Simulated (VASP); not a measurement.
# SiB4C: single point with PBE

SiB4C:

```
CELL_PARAMETERS angstrom
0.00000 3.02388 3.02388
3.02388 0.00000 3.02388
3.02388 3.02388 0.00000
ATOMIC_POSITIONS crystal
Si 0.00000 0.00000 0.00000
B 0.62495 0.12516 0.62495
B 0.62495 0.62495 0.62495
B 0.12516 0.62495 0.62495
B 0.62495 0.62495 0.12516
C 0.25000 0.25000 0.25000
```

The cell was generated, and may not be a known phase.

| Property | Result |
| --- | --- |
| Program | VASP 6.6.1 |
| Task | single point |
| Functional | PBE |
| Potentials or basis | VASP PAW PBE potentials, release 64 (Si, B, C) |
| Cutoff | 600 eV |
| k mesh | 6 × 6 × 6 |
| Occupations | gaussian, width 0.1 eV |
| Spin | no spin polarisation |

- Pressure: -28.5 GPa
- Largest force: 0.105 eV/Å
- Band gap on the k mesh: zero (bands 10 and 11 overlap by 3.58 eV)

Forces on the atoms (eV/Å):
```
Si   0.000  0.000  0.000
B    0.061 -0.061  0.061
B   -0.061 -0.061 -0.061
B   -0.061  0.061  0.061
B    0.061  0.061 -0.061
C    0.000  0.000  0.000
```

Levels at points of the mesh, in eV from the Fermi level:
| k point | band 6 | band 7 | band 8 | band 9 | band 10 | band 11 | band 12 | band 13 | band 14 | band 15 |
| --- | --- | --- | --- | --- | --- | --- | --- | --- | --- | --- |
| (0.00, 0.00, 0.00) | -5.42 | -3.54 | -3.54 | -3.54 | -2.46 | -1.71 | -1.71 | -0.73 | -0.73 | -0.73 |
| (0.50, 0.00, 0.00) | -5.70 | -5.11 | -5.11 | -0.46 | 0.40 | 0.47 | 0.47 | 1.92 | 1.92 | 3.88 |
| (0.50, 0.50, 0.00) | -7.98 | -1.24 | 0.71 | 0.75 | 0.75 | 1.54 | 2.09 | 2.21 | 2.44 | 2.44 |

It took 20 s on 1 thread of Intel(R) Xeon(R) Processor (Emerald Rapids), with other jobs on the host, peak memory 0.2 GiB.

Caveat: the cell stands under tension.
